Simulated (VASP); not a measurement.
**Au: single point with HF**

Au:

```xyz
1
Lattice="0.0000 2.1817 2.1817 2.1817 0.0000 2.1817 2.1817 2.1817 0.0000" Properties=species:S:1:pos:R:3 pbc="T T T"
Au    0.0000    0.0000    0.0000
```

```
Program                            : VASP 6.6.1
Task                               : single point
Functional                         : HF
Potentials or basis                : VASP PAW PBE potentials, release 64 (Au)
Cutoff                             : 520 eV
k mesh                             : 6 × 6 × 6
Occupations                        : fermi-dirac, width 0.05 eV
Spin                               : no spin polarisation
Dipole correction                  : no
Grid for exact exchange (PRECFOCK) : Normal
Further INCAR settings             : ALGO = Normal; EDIFF = 1e-07; NBANDS = 12
Share of exact exchange            : 1
```

```yaml
Pressure: -0.8 GPa
Band_gap_on_the_k_mesh: zero (an odd number of electrons rules out a gap without spin polarisation)
```

Levels at points of the mesh, in eV from the Fermi level:
```tsv
k point	band 4	band 5	band 6	band 7	band 8	band 9
(0.00, 0.00, 0.00)	-8.81	-7.56	-7.56	21.11	24.57	24.57
(0.50, 0.00, 0.00)	-6.26	-6.26	2.75	6.68	20.29	23.03
(0.50, 0.50, 0.00)	-5.85	-5.85	5.50	10.44	15.73	15.73
```

It took 19 min on 1 thread of Intel(R) Xeon(R) Platinum 8259CL CPU @ 2.50GHz (Skylake/Cascade Lake) (shared host), peak memory 0.16 GiB.

Caveat: the k points lie up to 0.42 Å⁻¹ apart, too coarse for converged energies and pressures of a metal; the PAW data sets were made with another functional, which shifts forces and pressure a little; spin-orbit coupling is left out, which moves the levels of the heavy elements.
